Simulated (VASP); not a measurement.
LaTlO2:

```xyz
8
Lattice="-2.3891 2.3891 4.7782 2.3891 -2.3891 4.7782 2.3891 2.3891 -4.7782" Properties=species:S:1:pos:R:3 pbc="T T T"
Tl    0.0000    2.3891    2.3891
Tl    0.0000    0.0000    0.0000
O     0.0000    2.3891    0.0000
O     0.0000    0.0000    7.1673
O     2.3891    0.0000    0.0000
O     0.0000    0.0000    2.3891
La    2.3891    0.0000    2.3891
La    0.0000    0.0000    4.7782
```

* Program: VASP 6.6.1
* Task: relaxation of cell and atoms
* Functional: PBEsol
* Potentials or basis: VASP PAW PBE potentials, release 64 (Tl_d, O, La)
* Cutoff: 600 eV
* k mesh: 6 × 6 × 6
* Occupations: fermi-dirac, width 0.03 eV
* Spin: no spin polarisation

At the start: pressure 44.5 GPa; volume 13.64 Å³/atom.

Where does the relaxation end?

Over 22 steps the energy falls by 697.4 meV/atom and the volume is 18.37 Å³/atom (+34.7 %); space group I4_1/amd (No. 141, to 0.1 Å) before and after.

Step by step:
| step | energy change (eV) | largest force (eV/Å) | pressure (GPa) | volume (Å³) |
| --- | --- | --- | --- | --- |
| 1 | 0.0000 | 1.6728 | 44.49 | 109.09 |
| 2 | -1.8963 | 1.7109 | -15.73 | 180.44 |
| 3 | -3.9661 | 1.9302 | -1.97 | 144.09 |
| 4 | -3.9677 | 1.9358 | -1.45 | 143.31 |
| 5 | -4.5795 | 1.5417 | -1.44 | 143.77 |
| 6 | -5.2967 | 0.1737 | 1.46 | 144.96 |
| 7 | -5.3019 | 0.0736 | 0.90 | 144.84 |
| 8 | -5.4503 | 0.2766 | -1.39 | 147.72 |
| 9 | -5.4842 | 0.4053 | -2.98 | 150.18 |
| 10 | -5.5500 | 0.3109 | -1.01 | 147.39 |
| 11 | -5.5571 | 0.2767 | -0.14 | 146.25 |
| 12 | -5.5712 | 0.1566 | 0.18 | 146.05 |
| 13 | -5.5746 | 0.0454 | 0.50 | 145.88 |
| 14 | -5.5746 | 0.0541 | 0.48 | 145.89 |
| 15 | -5.5764 | 0.0484 | -0.07 | 146.75 |
| 16 | -5.5764 | 0.0473 | -0.11 | 146.83 |
| 17 | -5.5772 | 0.0389 | -0.09 | 146.83 |
| 18 | -5.5788 | 0.0122 | -0.01 | 146.82 |
| 19 | -5.5788 | 0.0414 | 0.15 | 146.80 |
| 20 | -5.5794 | 0.0143 | 0.06 | 146.81 |
| 21 | -5.5793 | 0.0094 | -0.15 | 147.07 |
| 22 | -5.5794 | 0.0038 | -0.03 | 146.93 |

Final structure:
```cif
data_structure
_symmetry_space_group_name_H-M 'P 1'
_symmetry_Int_Tables_number 1
_cell_length_a 6.7869
_cell_length_b 6.7869
_cell_length_c 6.7869
_cell_angle_alpha 136.367
_cell_angle_beta 136.367
_cell_angle_gamma 63.413
_cell_volume 146.93
loop_
_atom_site_label
_atom_site_type_symbol
_atom_site_fract_x
_atom_site_fract_y
_atom_site_fract_z
_atom_site_occupancy
Tl1 Tl 0.75000 0.25000 0.50000 1
Tl2 Tl 0.00000 0.00000 0.00000 1
O1 O 0.45405 0.95405 0.50000 1
O2 O 0.70405 0.70405 0.00000 1
O3 O 0.04595 0.54595 0.50000 1
O4 O 0.29595 0.29595 0.00000 1
La1 La 0.25000 0.75000 0.50000 1
La2 La 0.50000 0.50000 0.00000 1
```

Caveat: the volume moved by over 15 % at a fixed basis, so the end points are rough; the PAW data sets were made with another functional, which shifts forces and pressure a little.

Cost: the PBEsol cell relaxation behind this (8 atoms in its input) took 69 min on one MPI rank of Intel Xeon Platinum 8488C (Sapphire Rapids). Launch command: `mpirun -np 1 vasp_std > vasp.out`. The host was shared with other jobs.
